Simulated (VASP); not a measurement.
AlN: single point with PBE+D3(BJ)

AlN, a slab with vacuum:

```
CELL_PARAMETERS angstrom
3.12108 0.00000 0.00000
-1.56054 2.70294 0.00000
0.00000 0.00000 17.50000
ATOMIC_POSITIONS crystal
Al 0.33333 0.66667 0.25714
Al 0.77778 0.22222 0.48686
N 0.66667 0.33333 0.25714
N 0.44444 0.55556 0.48686
```

* Program: VASP 6.6.1
* Task: single point
* Functional: PBE
* Dispersion: D3(BJ)
* Potentials or basis: VASP PAW PBE potentials, release 64 (Al, N)
* Cutoff: 520 eV
* k mesh: 9 × 9 × 1
* Occupations: gaussian, width 0.05 eV
* Spin: no spin polarisation
* Dipole correction: yes
* Further INCAR settings: ALGO = Normal; EDIFF = 1e-06; NBANDS = 16; NELMDL = -8

- Largest force: 0.145 eV/Å
- Band gap on the k mesh: 2.50 eV (least direct gap 3.25 eV)
- Dispersion energy per atom: -0.123 eV

Forces on the atoms (eV/Å):
```
Al   0.009 -0.005  0.144
Al  -0.009  0.005 -0.144
N    0.028 -0.016 -0.005
N   -0.028  0.016  0.005
```

Levels at points of the mesh, in eV from the valence-band top:
| k point | band 5 | band 6 | band 7 | band 8 | band 9 | band 10 | band 11 | band 12 |
| --- | --- | --- | --- | --- | --- | --- | --- | --- |
| (0.00, 0.00, 0.00) | -0.76 | -0.76 | -0.76 | -0.76 | 2.50 | 3.73 | 4.96 | 5.88 |

Wall time 110 s on 1 thread of Intel Xeon 8481C, with other jobs on the host, peak memory 0.28 GiB.
